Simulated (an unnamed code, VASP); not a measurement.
# One calculation of SnO, two programs

```
CELL_PARAMETERS angstrom
3.35500 0.00000 0.00000
0.00000 5.67410 0.00000
0.00000 0.00000 4.22197
ATOMIC_POSITIONS crystal
Sn 0.00000 0.23191 0.51314
Sn 0.50000 0.76809 0.01314
O 0.00000 0.89125 0.73686
O 0.50000 0.10875 0.23686
```

Alike in both runs: task single point; functional PBEsol; dispersion D3(BJ); k mesh 10 × 6 × 8; occupations gaussian, width 0.05 eV; no spin polarisation.

|  | VASP | unnamed code |
| --- | --- | --- |
| version | VASP 6.6.1 | unnamed code |
| potentials or method | VASP PAW PBE potentials, release 64 (Sn_d, O) | scalar-relativistic, plane waves, PAW |
| plane-wave cutoff (eV) | 520 | 420 |
| valence electrons in the cell | 40 | 40 |

```tsv
	VASP	unnamed code	unnamed code less VASP
gap on the k mesh at the Fermi level (eV)	1.29	1.30	+0.011
least direct gap on the mesh (eV)	1.92	1.93	+0.012
pressure (GPa)	-4.4	-4.6	-0.20
traceless stress, the component that is largest in VASP (GPa)	-0.67	-0.70	-0.032
rms of the force components (eV/Å)	0.154	0.186	+0.0315
```

VASP's potentials were made for PBE, not for PBEsol. Atom by atom the forces differ by 0.033 eV/Å (rms over components).

Cost of the runs:

- unnamed code: 34 s of wall time on 1 thread of an Intel Xeon at 2.5 GHz (Skylake/Cascade Lake), started by `dft run input.yaml --threads 1 --pin off --max-ram 2560MiB --backend cpu --events-out ev --progress --plain --runs-dir out`.

Each time is that of a single run on a host shared with other jobs, which can slow it. A time includes anything else that the run computed. The unnamed code was a development build.
